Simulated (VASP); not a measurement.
Wanted: the native input for a VASP 6.6.1 run.

```yaml
Task: single point
Functional: PBE
Potentials_or_basis: VASP PAW PBE potentials, release 64 (Na_pv, Hg, P)
Cutoff: 400 eV
k_mesh: 4 × 5 × 2, shifted
Occupations: fermi-dirac, width 0.1 eV
Spin: no spin polarisation
Dipole_correction: no
Further_INCAR_settings: ALGO = Normal; EDIFF = 1e-06; NBANDS = 34
```

The structure of Na4HgP2 lies in POSCAR:

```
Na4HgP2
1.0
    4.9727260000     -0.0318760000      0.0167340000
   -2.5139680000      4.2102800000     -0.0470690000
    0.0467480000     -2.8719170000      8.5564090000
Na Hg P
4 1 2
Direct
    0.1760950000      0.4004190000      0.6036640000
    0.7737730000      0.5826980000      0.3809710000
    0.9018330000      0.8113860000      0.7159700000
    0.4160230000      0.8042330000      0.2129940000
    0.0187260000      0.0164230000      0.9972550000
    0.0957650000      0.1911670000      0.2941040000
    0.6021310000      0.2116660000      0.7983180000
```

One way to write it, as run:

INCAR

```
PREC = Accurate
ENCUT = 400
EDIFF = 1E-6
ISMEAR = -1
SIGMA = 0.1
LREAL = F
LASPH = T
NELM = 120
ALGO = Normal
ISIF = 2
LWAVE = F
LCHARG = F
GGA = PE
NBANDS = 34
GGA_COMPAT = F
```

KPOINTS

```
Automatic mesh
0
Gamma
  4 5 2
  0.5 0 0.5
```

Potentials or basis: VASP PAW PBE potentials, release 64 (Na_pv, Hg, P).

Run with:

```console
$ cat potpaw_PBE.64/Na_pv/POTCAR potpaw_PBE.64/Hg/POTCAR potpaw_PBE.64/P/POTCAR > POTCAR
$ mpirun -np 1 vasp_std > vasp.out
```

It gave:

```
Pressure               : 0.9 GPa
Largest force          : 1.890 eV/Å
Band gap on the k mesh : 0.60 eV
```

Caveat: the stress differs along the axes, from -2 to 5 GPa; spin-orbit coupling is left out, which moves the levels of the heavy elements; a shifted mesh leaves out Γ, where band edges can lie; forces of over 1 eV/Å act on the atoms, so gaps and moduli don't describe the material at rest.

It took 95 s on 1 thread of Intel(R) Xeon(R) Processor (Emerald Rapids) (shared host), peak memory 0.27 GiB.
